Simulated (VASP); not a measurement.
# GaSi15HC16 (a cell with a defect) in VASP: relaxation of the atoms with PBE

Aim: the relaxation of the atoms of GaSi15HC16 (a cell with a defect) with PBE.

Program: VASP 6.6.1. These are calculated values, not measurements. Logs are shortened: lines on timing, memory, paths and dates and some standing lists are left out, and cuts for length are marked.

## Step 1: The cell of the first run

The cell holds a defect, 33 atoms: a = 6.188 Å, b = 6.188 Å, c = 10.129 Å, α = 90.00°, β = 90.00°, γ = 120.00°.

## Step 2: Relaxation of the atoms, PBE

File INCAR:

```
SYSTEM = GaSi15HC16
ALGO = Normal
EDIFF = 1E-7
EDIFFG = -0.03
ENCUT = 520
GGA = PE
GGA_COMPAT = .FALSE.
IBRION = 2
ISIF = 2
ISMEAR = 0
LASPH = .TRUE.
LCHARG = .FALSE.
LREAL = Auto
LWAVE = .FALSE.
NELM = 120
NELMIN = 4
NSW = 100
PREC = Accurate
SIGMA = 0.01
```

File KPOINTS:

```
Automatic mesh
0
Gamma
  1 1 1
  0.25 0.25 0.25
```

File POSCAR:

```
GaSi15HC16
1.0
    6.1879230200      0.0000000600      0.0000000000
   -3.0939615600      5.3588985100      0.0000000000
    0.0000000000      0.0000000000     10.1287833700
Si Ga C H
15 1 16 1
Direct
    0.3333333300      0.1666666700      0.9378448600
    0.0000000000      0.0000000000      0.6879001300
    0.0000000000      0.0000000000      0.1879001300
    0.3333333300      0.6666666700      0.9378448600
    0.1666666700      0.8333333300      0.4378448600
    0.0000000000      0.5000000000      0.6879001300
    0.0000000000      0.5000000000      0.1879001300
    0.8333333300      0.1666666700      0.9378448600
    0.6666666700      0.3333333300      0.4378448600
    0.5000000000      0.0000000000      0.6879001300
    0.5000000000      0.0000000000      0.1879001300
    0.8333333300      0.6666666700      0.9378448600
    0.6666666700      0.8333333300      0.4378448600
    0.5000000000      0.5000000000      0.6879001300
    0.5000000000      0.5000000000      0.1879001300
    0.1666666700      0.3333333300      0.4378448600
    0.3333333300      0.1666666700      0.7498071200
    0.1666666700      0.3333333300      0.2498071200
    0.0000000000      0.0000000000      0.5004468900
    0.0000000000      0.0000000000      0.0004468900
    0.3333333300      0.6666666700      0.7498071200
    0.1666666700      0.8333333300      0.2498071200
    0.0000000000      0.5000000000      0.5004468900
    0.0000000000      0.5000000000      0.0004468900
    0.8333333300      0.1666666700      0.7498071200
    0.6666666700      0.3333333300      0.2498071200
    0.5000000000      0.0000000000      0.5004468900
    0.5000000000      0.0000000000      0.0004468900
    0.8333333300      0.6666666700      0.7498071200
    0.6666666700      0.8333333300      0.2498071200
    0.5000000000      0.5000000000      0.5004468900
    0.5000000000      0.5000000000      0.0004468900
    0.9027100000      0.8054200000      0.5370130000
```

Potentials or basis: VASP PAW PBE potentials, release 64 (Si, Ga_d, C, H).

Started as:

```
$ cat potpaw_PBE.64/Si/POTCAR potpaw_PBE.64/Ga_d/POTCAR potpaw_PBE.64/C/POTCAR potpaw_PBE.64/H/POTCAR > POTCAR
$ mpirun -np 1 vasp_std > vasp.out
```

OUTCAR:

```text
SYSTEM = GaSi15HC16
   EDIFF = 1E-7
   EDIFFG = -0.03
   ENCUT = 520
   GGA = PE
   IBRION = 2
   ISIF = 2
   ISMEAR = 0
   LASPH = .TRUE.
   LREAL = Auto
   NELM = 120
   NELMIN = 4
   NSW = 100
   PREC = Accurate

 ion  position               nearest neighbor table
   1  0.333  0.167  0.938-  20 1.90  32 1.90  28 1.90  17 1.90   8 3.09   8 3.09   4 3.09   4 3.09
                            12 3.09  12 3.09   2 3.10  14 3.10  10 3.10   3 3.10  15 3.10  11 3.10
   2  0.000  0.000  0.688-  33 1.85  17 1.89  29 1.89  25 1.89  19 1.90  10 3.09  10 3.09   6 3.09
                             6 3.09  14 3.09  14 3.09   1 3.10  12 3.10   8 3.10  13 3.10   5 3.10
   3  0.000  0.000  0.188-  30 1.89  18 1.89  22 1.89  20 1.90  11 3.09  11 3.09   7 3.09   7 3.09
                            15 3.09  15 3.09  13 3.10   5 3.10   1 3.10  12 3.10   8 3.10
   4  0.333  0.667  0.938-  24 1.90  28 1.90  32 1.90  21 1.90  12 3.09  12 3.09   1 3.09   1 3.09
                             8 3.09   8 3.09   6 3.10  10 3.10  14 3.10   7 3.10  11 3.10  15 3.10
   5  0.167  0.833  0.438-  33 1.85  27 1.90  23 1.90  19 1.90  22 1.90  13 3.09  13 3.09   9 3.09
                             9 3.09  11 3.10   7 3.10   3 3.10  10 3.10   6 3.10   2 3.10
   6  0.000  0.500  0.688-  21 1.89  25 1.89  29 1.89  23 1.90  14 3.09  14 3.09   2 3.09   2 3.09
                            10 3.09  10 3.09   4 3.10   8 3.10  12 3.10   9 3.10   5 3.10
   7  0.000  0.500  0.188-  26 1.89  22 1.89  18 1.89  24 1.90  15 3.09  15 3.09   3 3.09   3 3.09
                            11 3.09  11 3.09   9 3.10   5 3.10   4 3.10   8 3.10  12 3.10
   8  0.833  0.167  0.938-  28 1.90  24 1.90  20 1.90  25 1.90   1 3.09   1 3.09  12 3.09  12 3.09
                             4 3.09   4 3.09  10 3.10   6 3.10   2 3.10  11 3.10   7 3.10   3 3.10
   9  0.667  0.333  0.438-  23 1.90  27 1.90  31 1.90  26 1.90  13 3.09  13 3.09   5 3.09   5 3.09
                             7 3.10  11 3.10  15 3.10   6 3.10  10 3.10  14 3.10
  10  0.500  0.000  0.688-  25 1.89  21 1.89  17 1.89  27 1.90   2 3.09   2 3.09  14 3.09  14 3.09
                             6 3.09   6 3.09   8 3.10   4 3.10   1 3.10   5 3.10   9 3.10  13 3.10
  11  0.500  0.000  0.188-  22 1.89  26 1.89  30 1.89  28 1.90   3 3.09   3 3.09  15 3.09  15 3.09
                             7 3.09   7 3.09   5 3.10   9 3.10  13 3.10   8 3.10   4 3.10   1 3.10
  12  0.833  0.667  0.938-  32 1.90  20 1.90  24 1.90  29 1.90   4 3.09   4 3.09   8 3.09   8 3.09
                             1 3.09   1 3.09  14 3.10   2 3.10   6 3.10  15 3.10   3 3.10   7 3.10
  13  0.667  0.833  0.438-  33 1.85  19 1.90  31 1.90  27 1.90  30 1.90   5 3.09   5 3.09   9 3.09
                             9 3.09   3 3.10  15 3.10  11 3.10   2 3.10  14 3.10  10 3.10
  14  0.500  0.500  0.688-  29 1.89  17 1.89  21 1.89  31 1.90   6 3.09   6 3.09  10 3.09  10 3.09
                             2 3.09   2 3.09  12 3.10   1 3.10   4 3.10  13 3.10   9 3.10
  15  0.500  0.500  0.188-  18 1.89  30 1.89  26 1.89  32 1.90   7 3.09   7 3.09  11 3.09  11 3.09
                             3 3.09   3 3.09  13 3.10   9 3.10  12 3.10   1 3.10   4 3.10
  16  0.167  0.333  0.438-  31 1.90  19 1.90  23 1.90  18 1.90
  17  0.333  0.167  0.750-   2 1.89  14 1.89  10 1.89   1 1.90
  18  0.167  0.333  0.250-  15 1.89   3 1.89   7 1.89  16 1.90
  19  0.000  0.000  0.500-  33 1.11  13 1.90  16 1.90   5 1.90   2 1.90
  20  0.000  0.000  0.000-   1 1.90  12 1.90   8 1.90   3 1.90
  21  0.333  0.667  0.750-   6 1.89  10 1.89  14 1.89   4 1.90
  22  0.167  0.833  0.250-  11 1.89   7 1.89   3 1.89   5 1.90
  23  0.000  0.500  0.500-   9 1.90   5 1.90  16 1.90   6 1.90
  24  0.000  0.500  0.000-   4 1.90   8 1.90  12 1.90   7 1.90
  25  0.833  0.167  0.750-  10 1.89   6 1.89   2 1.89   8 1.90
  26  0.667  0.333  0.250-   7 1.89  11 1.89  15 1.89   9 1.90
  27  0.500  0.000  0.500-   5 1.90   9 1.90  13 1.90  10 1.90
  28  0.500  0.000  0.000-   8 1.90   4 1.90   1 1.90  11 1.90
  29  0.833  0.667  0.750-  14 1.89   2 1.89   6 1.89  12 1.90
  30  0.667  0.833  0.250-   3 1.89  15 1.89  11 1.89  13 1.90
  31  0.500  0.500  0.500-  16 1.90  13 1.90   9 1.90  14 1.90
  32  0.500  0.500  0.000-  12 1.90   1 1.90   4 1.90  15 1.90
  33  0.903  0.805  0.537-  19 1.11   2 1.85  13 1.85   5 1.85

  LATTYP: Found a hexagonal cell.
 ALAT       =     6.1879230200
 C/A-ratio  =     1.6368631829

  Lattice vectors:

 A1 = (   6.1879230200,   0.0000000600,   0.0000000000)
 A2 = (  -3.0939615600,   5.3588985100,   0.0000000000)
 A3 = (   0.0000000000,   0.0000000000,  10.1287833700)

Analysis of symmetry for initial positions (statically):
=====================================================================
 Subroutine PRICEL returns:
 Original cell was already a primitive cell.

 Routine SETGRP: Setting up the symmetry group for a
 hexagonal supercell.

 Subroutine GETGRP returns: Found  2 space group operations
 (whereof  2 operations were pure point group operations)
 out of a pool of 24 trial point group operations.

The static configuration has the point symmetry C_1h.

Analysis of symmetry for dynamics (positions and initial velocities):
[... 134 lines left out ...]
   number of dos      NEDOS =    301   number of ions     NIONS =     33
   total plane-waves  NPLWV = 184320
   dimension x,y,z NGX =    48 NGY =   48 NGZ =   80
   dimension x,y,z NGXF=    96 NGYF=   96 NGZF=  160
   ions per type =              15   1  16   1
   NGX,Y,Z   is equivalent  to a cutoff of  12.90, 12.90, 13.13 a.u.
   NGXF,Y,Z  is equivalent  to a cutoff of  25.79, 25.79, 26.26 a.u.
 SYSTEM =  GaSi15HC16
   PREC   = accura    normal or accurate (medium, high low for compatibility)
   ISTART =      0    job   : 0-new  1-cont  2-samecut
   ICHARG =      2    charge: 1-file 2-atom 10-const
   ISPIN  =      1    spin polarized calculation?
   LNONCOLLINEAR =      F non collinear calculations
   LSORBIT =      F    spin-orbit coupling
   LASPH  =      T    aspherical Exc in radial PAW
   ENCUT  =  520.0 eV  38.22 Ry    6.18 a.u.  11.51 11.51 18.83*2*pi/ulx,y,z
   NELM   =    120;   NELMIN=  4; NELMDL= -5     # of ELM steps
   EDIFF  = 0.1E-06   stopping-criterion for ELM
   LREAL  =      T    real-space projection
   EDIFFG = -.3E-01   stopping-criterion for IOM
   NSW    =    100    number of steps for IOM
   IBRION =      2    ionic relax: 0-MD 1-quasi-New 2-CG
   NFREE  =      1    steps in history (QN), initial steepest desc. (CG)
   ISIF   =      2    stress and relaxation
   ISYM   =      2    0-nonsym 1-usesym 2-fastsym
   POTIM  = 0.5000    time-step for ionic-motion
   TEBEG  =    0.0;   TEEND  =   0.0 temperature during run
   PSTRESS=    0.0 pullay stress
   NELECT =     138.0000    total number of electrons
   NUPDOWN=      -1.0000    fix difference up-down
   EMIN   =  10.00;   EMAX   =-10.00  energy-range for DOS
   EFERMI =   0.00;   METHOD = LEGACY
   ISMEAR =     0;   SIGMA  =   0.01  broadening in eV -4-tet -1-fermi 0-gaus
   EFERMI_NEDOS =   21; number of points for ismear=-14 and -15
   IALGO  =     38    algorithm
   IMIX   =      4    mixing-type and parameters
     AMIX     =   0.40;   BMIX     =  1.00
     AMIX_MAG =   1.60;   BMIX_MAG =  1.00
  volume/ion in A,a.u.               =      10.18        68.68
  Fermi-wavevector in a.u.,A,eV,Ry     =   1.217051  2.299892 20.153114  1.481212
  Thomas-Fermi vector in A             =   2.352384
   LORBIT       =      0    0 simple, 1 ext, 2 COOP (PROOUT), +10 PAW based schemes
   GGA     = PE    functional components
   LHFCALC =     F    Hartree Fock is set to
   AEXX    =    0.0000 exact exchange contribution
   IVDW    =     0    specifies the selected vdW correction
   LEPSILON=     F    determine dielectric tensor
   LRPA    =     F    only Hartree local field effects (RPA)
 conjugate gradient relaxation of ions
 non-spin polarized calculation
 Gauss-broadening in eV      SIGMA  =   0.01
  energy-cutoff  :      520.00
  volume of cell :      335.88
 maximum number of plane-waves:      9024
 NGX is ok and might be reduce to    48

--------------------------------------- Ionic step        1  -------------------------------------------

 number of electron     138.0000008 magnetization

 Free energy of the ion-electron system (eV)
  ---------------------------------------------------
  ext. energy  EPLUGINS =         0.00000000
  ---------------------------------------------------
  free energy    TOTEN  =      -243.96521030 eV

  energy without entropy =     -243.96521030  energy(sigma->0) =     -243.96521030

------------------------ aborting loop because EDIFF is reached ----------------------------------------

  FORCE on cell =-STRESS in cart. coord.  units (eV):
  Direction    XX          YY          ZZ          XY          YZ          ZX
  --------------------------------------------------------------------------------------
  -------------------------------------------------------------------------------------
  Total        4.4406836      0.4009719     14.6128562      0.0000000      1.4448622     -0.0000000
  in kB       21.1827674      1.9127000     69.7056486      0.0000002      6.8922224     -0.0000001
  external PRESSURE =      30.9337053 kB  Pullay stress =       0.0000000 kB
[... 182 lines left out ...]
  FREE ENERGIE OF THE ION-ELECTRON SYSTEM (eV)
  ---------------------------------------------------
  free  energy   TOTEN  =      -244.6640057697 eV

  energy  without entropy=     -244.6640057697  energy(sigma->0) =     -244.66400577

[... ionic steps 4 to 17 ...]

--------------------------------------- Ionic step       18  -------------------------------------------

 number of electron     138.0000006 magnetization

------------------------ aborting loop because EDIFF is reached ----------------------------------------
[... 129 lines left out ...]
--------------------------------------- Ionic step       20  -------------------------------------------

 number of electron     138.0000005 magnetization

 Free energy of the ion-electron system (eV)
  ---------------------------------------------------
  ext. energy  EPLUGINS =         0.00000000
  ---------------------------------------------------
  free energy    TOTEN  =      -244.83377153 eV

  energy without entropy =     -244.83377153  energy(sigma->0) =     -244.83377153

 E-fermi :   7.5983     XC(G=0): -11.3963

 val. band max:        7.5069363336   @ k =   0.2500   0.2500   0.2500
 cond. band min:      11.2597255364   @ k =  -0.2500  -0.2500   0.2500
 fundamental gap:      3.7527892028
 Fermi energy:         7.5982741151

 k-point     1 :       0.2500    0.2500    0.2500
  band No.  band energies     occupation
      1      -7.0547      2.00000
      2      -6.3297      2.00000
      3      -5.8536      2.00000
      4      -5.7047      2.00000
      5      -5.6802      2.00000
      6      -5.5454      2.00000
[... 241 lines left out ...]
     80      13.5022      0.00000
     81      13.6239      0.00000
 [bands above 81 left out]

------------------------ aborting loop because EDIFF is reached ----------------------------------------

  FORCE on cell =-STRESS in cart. coord.  units (eV):
  Direction    XX          YY          ZZ          XY          YZ          ZX
  --------------------------------------------------------------------------------------
  -------------------------------------------------------------------------------------
  Total        2.7807226     -1.2160127     14.8193362      0.0000000      1.5225924     -0.0000000
  in kB       13.2644893     -5.8005738     70.6905912      0.0000002      7.2630081     -0.0000001
  external PRESSURE =      26.0515022 kB  Pullay stress =       0.0000000 kB
[... 48 lines left out ...]
  FREE ENERGIE OF THE ION-ELECTRON SYSTEM (eV)
  ---------------------------------------------------
  free  energy   TOTEN  =      -244.8337715348 eV

  energy  without entropy=     -244.8337715348  energy(sigma->0) =     -244.83377153

 reached required accuracy - stopping structural energy minimisation
```

Run time: 48 min. Hardware: 1 thread of Oxide Virtual Turin-like, shared host; peak memory 0.48 GiB.

What came out:

- Free energy: -244.8338 eV
- Energy gained by relaxing: 26.3 meV/atom
- Ionic steps: 20
- Pressure after relaxing: 2.6 GPa
- Largest force after relaxing: 0.029 eV/Å
- Band gap on the k mesh: 3.75 eV

Forces on the atoms (eV/Å):
```
Si   0.009  0.008 -0.002
Si   0.000 -0.008 -0.001
Si   0.000  0.004  0.012
Si   0.000 -0.007  0.016
Si   0.002  0.011 -0.001
Si  -0.009  0.000  0.006
Si  -0.004  0.003 -0.005
Si  -0.009  0.008 -0.002
Si   0.000 -0.004 -0.013
Si   0.000 -0.024 -0.006
Si   0.000 -0.005  0.014
Si   0.000 -0.009  0.007
Si  -0.002  0.011 -0.001
Si   0.009  0.000  0.006
Si   0.004  0.003 -0.005
Ga   0.000  0.001 -0.007
C    0.000 -0.008 -0.003
C    0.000  0.002 -0.001
C    0.000 -0.004  0.006
C    0.000  0.008 -0.020
C    0.000 -0.015 -0.010
C    0.000  0.000  0.014
C    0.004  0.003  0.008
C   -0.004  0.007 -0.007
C    0.000 -0.008 -0.003
C    0.000 -0.004  0.008
C    0.000  0.006  0.012
C    0.000  0.004 -0.007
C    0.000  0.008 -0.003
C    0.000  0.000  0.014
C   -0.004  0.003  0.008
C    0.004  0.007 -0.007
H    0.000 -0.002 -0.029
```

Stress tensor (GPa, compression positive):
```
 1.33  0.00  0.00
 0.00 -0.58  0.73
 0.00  0.73  7.07
```

Step by step:
| step | energy change (eV) | largest force (eV/Å) | pressure (GPa) |
| --- | --- | --- | --- |
| 1 | 0.0000 | 2.5797 | 3.09 |
| 2 | -0.4786 | 1.7881 | 3.18 |
| 3 | -0.6988 | 1.5288 | 2.91 |
| 4 | -0.7950 | 1.3436 | 2.60 |
| 5 | -0.7972 | 1.1900 | 2.63 |
| 6 | -0.8413 | 0.4040 | 2.71 |
| 7 | -0.8421 | 0.3545 | 2.69 |
| 8 | -0.8552 | 0.1899 | 2.65 |
| 9 | -0.8552 | 0.1929 | 2.65 |
| 10 | -0.8609 | 0.1438 | 2.64 |
| 11 | -0.8612 | 0.1279 | 2.63 |
| 12 | -0.8648 | 0.0949 | 2.63 |
| 13 | -0.8649 | 0.1107 | 2.62 |
| 14 | -0.8668 | 0.0646 | 2.60 |
| 15 | -0.8668 | 0.0650 | 2.60 |
| 16 | -0.8675 | 0.0515 | 2.61 |
| 17 | -0.8676 | 0.0561 | 2.61 |
| 18 | -0.8681 | 0.0430 | 2.61 |
| 19 | -0.8683 | 0.0375 | 2.60 |
| 20 | -0.8686 | 0.0291 | 2.61 |

Final structure:
```cif
data_structure
_symmetry_space_group_name_H-M 'P 1'
_symmetry_Int_Tables_number 1
_cell_length_a 6.1879
_cell_length_b 6.1879
_cell_length_c 10.1288
_cell_angle_alpha 90.000
_cell_angle_beta 90.000
_cell_angle_gamma 120.000
_cell_volume 335.88
loop_
_atom_site_label
_atom_site_type_symbol
_atom_site_fract_x
_atom_site_fract_y
_atom_site_fract_z
_atom_site_occupancy
Si1 Si 0.33472 0.16899 0.93832 1
Si2 Si 0.00369 0.00737 0.69543 1
Si3 Si 0.00030 0.00061 0.18574 1
Si4 Si 0.33410 0.66819 0.93758 1
Si5 Si 0.17534 0.83058 0.43395 1
Si6 Si 0.00166 0.50509 0.68820 1
Si7 Si 0.00020 0.49814 0.18612 1
Si8 Si 0.83427 0.16899 0.93832 1
Si9 Si 0.66895 0.33789 0.43743 1
Si10 Si 0.50128 0.00255 0.68807 1
Si11 Si 0.50106 0.00213 0.18654 1
Si12 Si 0.83377 0.66755 0.93803 1
Si13 Si 0.65524 0.83058 0.43395 1
Si14 Si 0.50343 0.50509 0.68820 1
Si15 Si 0.49794 0.49814 0.18612 1
Ga1 Ga 0.16708 0.33417 0.43677 1
C1 C 0.33757 0.17176 0.75091 1
C2 C 0.16536 0.33072 0.24145 1
C3 C 0.98681 0.97362 0.50669 1
C4 C 0.99987 0.99974 0.99958 1
C5 C 0.33506 0.67011 0.75047 1
C6 C 0.16722 0.83305 0.24863 1
C7 C 0.99388 0.50598 0.50382 1
C8 C 0.00047 0.50212 0.99998 1
C9 C 0.83419 0.17176 0.75091 1
C10 C 0.66723 0.33445 0.24979 1
C11 C 0.50182 0.00364 0.50126 1
C12 C 0.50078 0.00155 0.00049 1
C13 C 0.83561 0.67122 0.75332 1
C14 C 0.66583 0.83305 0.24863 1
C15 C 0.51210 0.50598 0.50382 1
C16 C 0.50164 0.50212 0.99998 1
H1 H 0.88425 0.76849 0.53653 1
```

Caveat: the k points lie up to 0.59 Å⁻¹ apart.
